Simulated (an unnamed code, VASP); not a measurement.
**EuS: VASP beside the unnamed code**

File INCAR:

```
SYSTEM = EuS
ALGO = Normal ; EDIFF = 1E-7
EDIFFG = -0.005 ; ENCUT = 600
GGA = PE ; GGA_COMPAT = .False.
IBRION = 2 ; ISIF = 3
ISMEAR = -1 ; ISPIN = 2
LASPH = .True. ; LCHARG = .False.
LMAXMIX = 6 ; LORBIT = 11
LREAL = .False. ; LWAVE = .False.
MAGMOM = 7 0 ; NELM = 200
NELMIN = 4 ; NSW = 100
PREC = Accurate ; SIGMA = 0.08
```

Contents of KPOINTS:

```
k-points
0
Gamma
  10 10 10
  0 0 0
```

Contents of POSCAR:

```
EuS
1.0
    0.0000000000      2.7833783903      2.7833783903
    2.7833783903      0.0000000000      2.7833783903
    2.7833783903      2.7833783903      0.0000000000
Eu S
1 1
Direct
    0.0000000000      0.0000000000      0.0000000000
    0.5000000000      0.5000000000      0.5000000000
```

Input for the unnamed code:

```yaml
crystal:
  lattice:
    - [0.0, 2.7833783903, 2.7833783903]
    - [2.7833783903, 0.0, 2.7833783903]
    - [2.7833783903, 2.7833783903, 0.0]
  atoms:
    - { symbol: Eu, position: [0.0, 0.0, 0.0], spin: 7.0 }
    - { symbol: S, position: [0.5, 0.5, 0.5] }
magnetization:
  spin_polarized: true
kpoints:
  mp_grid: { grid: [10, 10, 10] }
scf:
  occupations: { method: fermi_dirac, width: 0.08 }
hamiltonian:
  xc: pbe
  pseudopotentials: { kind: paw }
output:
  forces: true
  stress: true
relax:
  f_tol: 0.005
  max_steps: 80
  cell: {}
```

Alike in both runs: task relaxation of cell and atoms; functional PBE; k mesh 10 × 10 × 10; occupations fermi-dirac, width 0.08 eV; collinear spin.

|  | VASP | unnamed code |
| --- | --- | --- |
| version | VASP 6.6.1 | unnamed code |
| potentials or method | VASP PAW PBE potentials, release 64 (Eu, S) | PAW with the unnamed code's default frozen-core files, scalar-relativistic |
| plane-wave cutoff (eV) | 600 | 420 |
| valence electrons in the cell | 23 | 23 |

```csv
,VASP,unnamed code,unnamed code less VASP
net moment per atom (μB),3.47,3.47,+0.004
size of the moment on the site where the two differ most (μB),6.55,6.71,+0.157
relaxed volume (Å³/atom),24.88,25.01,+0.122
relaxed length of the cell vector where the two differ most in proportion (Å),4.129,4.135,+0.0068
```

Site moments also hang on the region over which each program counts them.

Neither program's run includes spin-orbit coupling. Noted on VASP's run: the volume moved by over 15 %.

Time and hardware:

- unnamed code: 26 s of wall time on 1 thread (processor not recorded), started by `dft run input.yaml --threads 1 --pin off --max-ram 3072MiB --backend cpu --events-out ev --progress --plain --runs-dir out`.

Each time is that of a single run on a host shared with other jobs, which can slow it. The unnamed code's time covers its whole relaxation, of 5 steps. The unnamed code was a development build. These times show the scale of the cost.
